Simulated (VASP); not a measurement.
A run of VASP 6.6.1 is set up as follows.

File INCAR:

```
SYSTEM = NaAl16Zn8O32
ALGO = Normal
EDIFF = 1E-6
ENCUT = 520
GGA = PS
GGA_COMPAT = .FALSE.
ISIF = 2
ISMEAR = -1
ISPIN = 2
ISYM = 0
LASPH = .TRUE.
LCHARG = .FALSE.
LORBIT = 11
LREAL = Auto
LWAVE = .FALSE.
MAGMOM = 0.125 0 0 0 0 0 0 0 0 0 0 0 0 0 0.125 0 0 0.125 0 0 0 0 0 0 0 0.125 0 0 0 0 0 0 0 0 0 0 0 0.125 0.125 0 0 0 0 0.125 0 0 0 0 0 0 0 0 0 0 0 0 0.125
NBANDS = 210
NELM = 200
PREC = Accurate
SIGMA = 0.05
```

Contents of KPOINTS:

```
Automatic mesh
0
Gamma
  1 1 1
  0.25 0.25 0.25
```

File POSCAR:

```
NaAl16Zn8O32
1.0
    8.0908070000      0.0000000000      0.0000000000
    0.0000000000      8.0908070000      0.0000000000
    0.0000000000      0.0000000000      8.0908070000
Zn Al O Na
8 16 32 1
Direct
    0.9645620000      0.4430190000      0.4685570000
    0.3704410000      0.8703090000      0.3761510000
    0.3703960000      0.3715070000      0.8742940000
    0.1204440000      0.1228370000      0.1280270000
    0.8722900000      0.8701960000      0.8743290000
    0.6059740000      0.6415700000      0.1096490000
    0.6241110000      0.1228390000      0.6242480000
    0.1259820000      0.6285790000      0.6298120000
    0.4917840000      0.9991740000      0.9956780000
    0.7439260000      0.2380870000      0.9998450000
    0.7438080000      0.9940690000      0.2475930000
    0.9992460000      0.4948510000      0.0013790000
    0.2418440000      0.7497780000      0.9980140000
    0.9943900000      0.9978880000      0.4982400000
    0.4974990000      0.4949190000      0.5030740000
    0.2524370000      0.2419470000      0.5009830000
    0.2541570000      0.4975770000      0.2469400000
    0.4960340000      0.2380910000      0.2477870000
    0.7449230000      0.7508950000      0.5041910000
    0.2451730000      0.9980320000      0.7490200000
    0.7430880000      0.4975750000      0.7580620000
    0.0004070000      0.7508630000      0.2487600000
    0.9971500000      0.2418650000      0.7563470000
    0.4941660000      0.7497940000      0.7457350000
    0.5054470000      0.0031830000      0.2317340000
    0.7258350000      0.2179970000      0.2296400000
    0.5068070000      0.2306110000      0.0106680000
    0.7278840000      0.0031840000      0.0091920000
    0.0182980000      0.5128470000      0.2361920000
    0.2353720000      0.7338630000      0.2335560000
    0.0096170000      0.7318520000      0.0143410000
    0.2345580000      0.5120240000      0.0129680000
    0.0096940000      0.0090270000      0.7369810000
    0.2331180000      0.2322950000      0.7369820000
    0.0151830000      0.2242380000      0.5191270000
    0.2331070000      0.0090830000      0.5136030000
    0.2629430000      0.2603590000      0.2637980000
    0.4887310000      0.4835880000      0.2604890000
    0.4852450000      0.2591600000      0.4844020000
    0.2681160000      0.4810810000      0.4840630000
    0.5091230000      0.5120240000      0.7384150000
    0.7297190000      0.7339020000      0.7391840000
    0.5105150000      0.7319160000      0.5134460000
    0.7323550000      0.5128350000      0.5221970000
    0.7590030000      0.7545960000      0.2628240000
    0.9807270000      0.9815330000      0.2615220000
    0.9807120000      0.7668480000      0.4845770000
    0.7576380000      0.9815140000      0.4846850000
    0.7599420000      0.2602340000      0.7667620000
    0.9801400000      0.4810210000      0.7719480000
    0.9805170000      0.2591050000      0.9891680000
    0.7566140000      0.4834980000      0.9925710000
    0.2592360000      0.7638410000      0.7630270000
    0.4802810000      0.9848800000      0.7598890000
    0.4733820000      0.7670560000      0.9772700000
    0.2560210000      0.9848690000      0.9840640000
    0.7619890000      0.4611540000      0.2659470000
```

Potentials or basis: VASP PAW PBE potentials, release 64 (Zn, Al, O, Na_pv).

Launch:

```sh
$ cat potpaw_PBE.64/Zn/POTCAR potpaw_PBE.64/Al/POTCAR potpaw_PBE.64/O/POTCAR potpaw_PBE.64/Na_pv/POTCAR > POTCAR
$ mpirun -np 1 vasp_std > vasp.out
```

Problem. What does it give for the band gap on the k mesh?

Solution. 0.14 eV.

Problem. What does it give for the largest force?

Solution. 0.104 eV/Å.

Problem. What does it give for the pressure?

Solution. 6.6 GPa.

Problem. What does it give for the net moment?

Solution. 0.78 μB per cell.

Forces in eV/Å, atoms in the order of the input:
```
Zn   0.021  0.056  0.014
Zn   0.009 -0.009  0.004
Zn   0.007  0.009  0.004
Zn   0.001 -0.007 -0.006
Zn   0.005 -0.002  0.005
Zn  -0.001 -0.005  0.006
Zn  -0.004 -0.005  0.006
Zn  -0.008 -0.014 -0.003
Al   0.001 -0.013 -0.005
Al   0.004  0.013 -0.019
Al  -0.002 -0.035  0.005
Al  -0.005  0.014  0.007
Al   0.013 -0.001  0.000
Al   0.000 -0.007  0.007
Al   0.013  0.014 -0.005
Al   0.012 -0.003  0.000
Al   0.021  0.007 -0.011
Al  -0.017  0.016  0.006
Al  -0.015 -0.002 -0.005
Al   0.008 -0.005  0.005
Al  -0.014  0.005  0.015
Al  -0.012  0.002 -0.016
Al  -0.006 -0.004  0.010
Al   0.010  0.000  0.004
O    0.035  0.041 -0.036
O    0.019 -0.013  0.022
O    0.031 -0.038  0.032
O   -0.038  0.043  0.045
O    0.022 -0.003 -0.012
O   -0.040 -0.031 -0.026
O    0.031 -0.040  0.025
O   -0.039  0.030  0.020
O    0.038  0.024 -0.035
O   -0.033 -0.022 -0.036
O    0.001 -0.063 -0.007
O   -0.043  0.024  0.031
O    0.009  0.020  0.027
O   -0.020 -0.052  0.032
O   -0.008  0.030 -0.039
O   -0.008 -0.020 -0.018
O    0.021  0.028 -0.032
O   -0.029 -0.037 -0.032
O    0.018 -0.045  0.036
O   -0.020  0.000  0.021
O    0.045  0.024  0.041
O   -0.031 -0.004  0.032
O   -0.018  0.012 -0.028
O    0.041 -0.003 -0.045
O    0.028  0.032  0.020
O   -0.012 -0.022  0.004
O   -0.039  0.033 -0.012
O    0.041 -0.047 -0.022
O    0.041  0.044  0.047
O   -0.037 -0.019  0.032
O   -0.055  0.064 -0.062
O    0.032 -0.021 -0.022
Na  -0.024  0.007 -0.029
```

Caveat: semilocal functionals underestimate gaps, and a narrow one can read as zero; the PAW data sets were made with another functional, which shifts forces and pressure a little.

Timing: the PBEsol single point behind this (57 atoms in its input) needed 62 min (wall time) on one MPI rank of Intel Xeon 8259CL. The host was shared with other jobs, which can slow a run.
